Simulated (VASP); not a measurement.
# ZnO (P6_3mc) in VASP: relaxation of cell and atoms with PBE

Aim: the relaxation of cell and atoms of ZnO with PBE.

Everything below comes from runs of VASP 6.6.1. Logs are shortened: lines on timing, memory, paths and dates and some standing lists are left out, and cuts for length are marked.

### 1 The cell of the first run

Symmetry: P6_3mc, No. 186, hexagonal system. The conventional cell has a = 3.249 Å, b = 3.249 Å, c = 5.206 Å, α = 90.00°, β = 90.00°, γ = 120.00°. Within 2.6 Å of Zn (site symmetry 3m) lie 4 O at 1.97 to 1.98 Å. O (site symmetry 3m) has 4 Zn at 1.97 to 1.98 Å within 2.6 Å.

### 2 Relaxation of cell and atoms, PBE

INCAR reads:

```
SYSTEM = ZnO
PREC = Accurate
ENCUT = 800
EDIFF = 1E-7
ISMEAR = 0
SIGMA = 0.01
LREAL = .False.
LASPH = .True.
NELM = 120
ALGO = Normal
ISIF = 3
LWAVE = .False.
LCHARG = .False.
GGA = PE
IBRION = 2
NSW = 80
EDIFFG = -0.001
GGA_COMPAT = .False.
NELMIN = 4
KPAR = 8
```

KPOINTS reads:

```
Automatic mesh
0
Gamma
  9 9 6
  0 0 0
```

POSCAR reads:

```
ZnO
1.0
    3.2493080000      0.0000000000      0.0000000000
   -1.6246540000      2.8139832727      0.0000000000
    0.0000000000      0.0000000000      5.2057090000
Zn O
2 2
Direct
    0.3333333333      0.6666666667      0.5000000000
    0.6666666667      0.3333333333      0.0000000000
    0.6666666667      0.3333333333      0.3790100000
    0.3333333333      0.6666666667      0.8790100000
```

Potentials or basis: VASP PAW PBE potentials, release 64 (Zn, O).

Command:

```bash
> cat potpaw_PBE.64/Zn/POTCAR potpaw_PBE.64/O/POTCAR > POTCAR
> mpirun -np 8 vasp_std > vasp.out
```

OUTCAR:

```text
SYSTEM = ZnO
   PREC = Accurate
   ENCUT = 800
   EDIFF = 1E-7
   ISMEAR = 0
   LREAL = .False.
   LASPH = .True.
   NELM = 120
   ISIF = 3
   GGA = PE
   IBRION = 2
   NSW = 80
   EDIFFG = -0.001
   NELMIN = 4

 ion  position               nearest neighbor table
   1  0.333  0.667  0.500-   4 1.97   3 1.98   3 1.98   3 1.98
   2  0.667  0.333  0.000-   3 1.97   4 1.98   4 1.98   4 1.98
   3  0.667  0.333  0.379-   2 1.97   1 1.98   1 1.98   1 1.98
   4  0.333  0.667  0.879-   1 1.97   2 1.98   2 1.98   2 1.98

  LATTYP: Found a hexagonal cell.
 ALAT       =     3.2493080000
 C/A-ratio  =     1.6020977390

  Lattice vectors:

 A1 = (   3.2493080000,   0.0000000000,   0.0000000000)
 A2 = (  -1.6246540000,   2.8139832727,   0.0000000000)
 A3 = (   0.0000000000,   0.0000000000,   5.2057090000)

Analysis of symmetry for initial positions (statically):
=====================================================================
 Subroutine PRICEL returns:
 Original cell was already a primitive cell.

 Routine SETGRP: Setting up the symmetry group for a
 hexagonal supercell.

 Subroutine GETGRP returns: Found 12 space group operations
 (whereof  6 operations were pure point group operations)
 out of a pool of 24 trial point group operations.

The static configuration has the point symmetry C_3v.
 The point group associated with its full space group is C_6v.

Analysis of symmetry for dynamics (positions and initial velocities):
=====================================================================
 Subroutine PRICEL returns:
 Original cell was already a primitive cell.

 Routine SETGRP: Setting up the symmetry group for a
 hexagonal supercell.

 Subroutine GETGRP returns: Found 12 space group operations
 (whereof  6 operations were pure point group operations)
 out of a pool of 24 trial point group operations.

The dynamic configuration has the point symmetry C_3v.
 The point group associated with its full space group is C_6v.

 Subroutine INISYM returns: Found 12 space group operations
[... 109 lines left out ...]
   POTIM  = 0.5000    time-step for ionic-motion
   TEBEG  =    0.0;   TEEND  =   0.0 temperature during run
   PSTRESS=    0.0 pullay stress
   NELECT =      36.0000    total number of electrons
   NUPDOWN=      -1.0000    fix difference up-down
   EMIN   =  10.00;   EMAX   =-10.00  energy-range for DOS
   EFERMI =   0.00;   METHOD = LEGACY
   ISMEAR =     0;   SIGMA  =   0.01  broadening in eV -4-tet -1-fermi 0-gaus
   EFERMI_NEDOS =   21; number of points for ismear=-14 and -15
   IALGO  =     38    algorithm
   IMIX   =      4    mixing-type and parameters
     AMIX     =   0.40;   BMIX     =  1.00
     AMIX_MAG =   1.60;   BMIX_MAG =  1.00
  volume/ion in A,a.u.               =      11.90        80.30
  Fermi-wavevector in a.u.,A,eV,Ry     =   1.491574  2.818667 30.270160  2.224794
  Thomas-Fermi vector in A             =   2.604212
   LORBIT       =      0    0 simple, 1 ext, 2 COOP (PROOUT), +10 PAW based schemes
   GGA     = PE    functional components
   LHFCALC =     F    Hartree Fock is set to
   AEXX    =    0.0000 exact exchange contribution
   IVDW    =     0    specifies the selected vdW correction
   LEPSILON=     F    determine dielectric tensor
   LRPA    =     F    only Hartree local field effects (RPA)
 conjugate gradient relaxation of ions
 non-spin polarized calculation
 Gauss-broadening in eV      SIGMA  =   0.01
  energy-cutoff  :      800.00
  volume of cell :       47.60
 maximum number of plane-waves:      2478
 NGX is ok and might be reduce to    30

--------------------------------------- Ionic step        1  -------------------------------------------

 number of electron      36.0000005 magnetization

 Free energy of the ion-electron system (eV)
  ---------------------------------------------------
  ext. energy  EPLUGINS =         0.00000000
  ---------------------------------------------------
  free energy    TOTEN  =       -17.83425122 eV

  energy without entropy =      -17.83425122  energy(sigma->0) =      -17.83425122

------------------------ aborting loop because EDIFF is reached ----------------------------------------

  FORCE on cell =-STRESS in cart. coord.  units (eV):
  Direction    XX          YY          ZZ          XY          YZ          ZX
  --------------------------------------------------------------------------------------
  -------------------------------------------------------------------------------------
  Total        1.6066328      1.6066328      2.1282302      0.0000000      0.0000000      0.0000000
  in kB       54.0797806     54.0797806     71.6369200      0.0000000      0.0000000      0.0000000
  external PRESSURE =      59.9321604 kB  Pullay stress =       0.0000000 kB
[... 95 lines left out ...]
  FREE ENERGIE OF THE ION-ELECTRON SYSTEM (eV)
  ---------------------------------------------------
  free  energy   TOTEN  =       -17.8716588094 eV

  energy  without entropy=      -17.8716588094  energy(sigma->0) =      -17.87165881

[... ionic steps 4 to 9 ...]

--------------------------------------- Ionic step       10  -------------------------------------------

 number of electron      36.0000016 magnetization

------------------------ aborting loop because EDIFF is reached ----------------------------------------
[... 71 lines left out ...]
--------------------------------------- Ionic step       12  -------------------------------------------

 number of electron      36.0000017 magnetization

 Free energy of the ion-electron system (eV)
  ---------------------------------------------------
  ext. energy  EPLUGINS =         0.00000000
  ---------------------------------------------------
  free energy    TOTEN  =       -17.87178860 eV

  energy without entropy =      -17.87178860  energy(sigma->0) =      -17.87178860

 E-fermi :   0.9040     XC(G=0): -10.6901

 val. band max:        0.8349004236   @ k =   0.0000   0.0000   0.0000
 cond. band min:       1.5555786885   @ k =   0.0000   0.0000   0.0000
 fundamental gap:      0.7206782649
 Fermi energy:         0.9039737954

 k-point     1 :       0.0000    0.0000    0.0000
  band No.  band energies     occupation
      1     -16.9295      2.00000
      2     -16.2721      2.00000
      3      -4.6723      2.00000
      4      -4.6723      2.00000
      5      -4.6346      2.00000
      6      -4.4995      2.00000
[... 589 lines left out ...]
     21       8.5437      0.00000
     22       8.8827      0.00000

 [... further k-points ...]
[... 5 lines left out ...]
  --------------------------------------------------------------------------------------
  -------------------------------------------------------------------------------------
  Total        0.0018935      0.0018935     -0.0036797      0.0000000      0.0000000      0.0000000
  in kB        0.0611295      0.0611295     -0.1187980      0.0000000      0.0000000      0.0000000
  external PRESSURE =       0.0011537 kB  Pullay stress =       0.0000000 kB
[... 19 lines left out ...]
  FREE ENERGIE OF THE ION-ELECTRON SYSTEM (eV)
  ---------------------------------------------------
  free  energy   TOTEN  =       -17.8717885954 eV

  energy  without entropy=      -17.8717885954  energy(sigma->0) =      -17.87178860

 reached required accuracy - stopping structural energy minimisation
```

It took 99 s on 8 MPI ranks of AMD EPYC 7R13 (Zen 3), shared host; peak memory 0.27 GiB.

Results:

```yaml
Free_energy: -17.8718 eV
Relaxed_volume: 12.41 Å³/atom
Relaxed_cell: a = 3.286 Å, b = 3.286 Å, c = 5.306 Å, α = 90.00°, β = 90.00°, γ = 120.00°
Space_group_after_relaxing_to_0.1_Å: P6_3mc (No. 186)
Energy_gained_by_relaxing: 9.4 meV/atom
Ionic_steps: 12
Pressure_after_relaxing: 0.0 GPa
Band_gap_on_the_k_mesh: 0.72 eV
```

Step by step:
| step | energy change (eV) | largest force (eV/Å) | pressure (GPa) | volume (Å³) |
| --- | --- | --- | --- | --- |
| 1 | 0.0000 | 0.0736 | 5.99 | 47.60 |
| 2 | -0.0278 | 0.0272 | -2.70 | 50.73 |
| 3 | -0.0374 | 0.0008 | 0.00 | 49.63 |
| 4 | -0.0374 | 0.0018 | -0.12 | 49.67 |
| 5 | -0.0375 | 0.0099 | 0.05 | 49.61 |
| 6 | -0.0375 | 0.0106 | 0.04 | 49.61 |
| 7 | -0.0375 | 0.0120 | 0.08 | 49.59 |
| 8 | -0.0375 | 0.0109 | 0.08 | 49.60 |
| 9 | -0.0375 | 0.0108 | 0.01 | 49.62 |
| 10 | -0.0375 | 0.0104 | -0.05 | 49.64 |
| 11 | -0.0375 | 0.0006 | -0.01 | 49.63 |
| 12 | -0.0375 | 0.0001 | 0.00 | 49.63 |

Final structure:
```
Zn O
1.0
     3.28644    0.00000    0.00000
    -1.64322    2.84614    0.00000
     0.00000    0.00000    5.30562
Zn O
2 2
Direct
  0.33333 0.66667 0.50000
  0.66667 0.33333 0.00000
  0.66667 0.33333 0.37901
  0.33333 0.66667 0.87901
```

Levels at points of the mesh, in eV from the valence-band top:
| k point | band 15 | band 16 | band 17 | band 18 | band 19 | band 20 | band 21 | band 22 |
| --- | --- | --- | --- | --- | --- | --- | --- | --- |
| (0.00, 0.00, 0.00) | -0.75 | -0.08 | 0.00 | 0.00 | 0.72 | 5.07 | 8.05 | 12.70 |
| (0.00, 0.00, 0.50) | -0.37 | -0.37 | -0.37 | -0.37 | 3.35 | 3.35 | 9.89 | 9.89 |

Caveat: semilocal functionals underestimate gaps, and a narrow one can read as zero. PBE usually gives volumes a little too large and moduli too small.
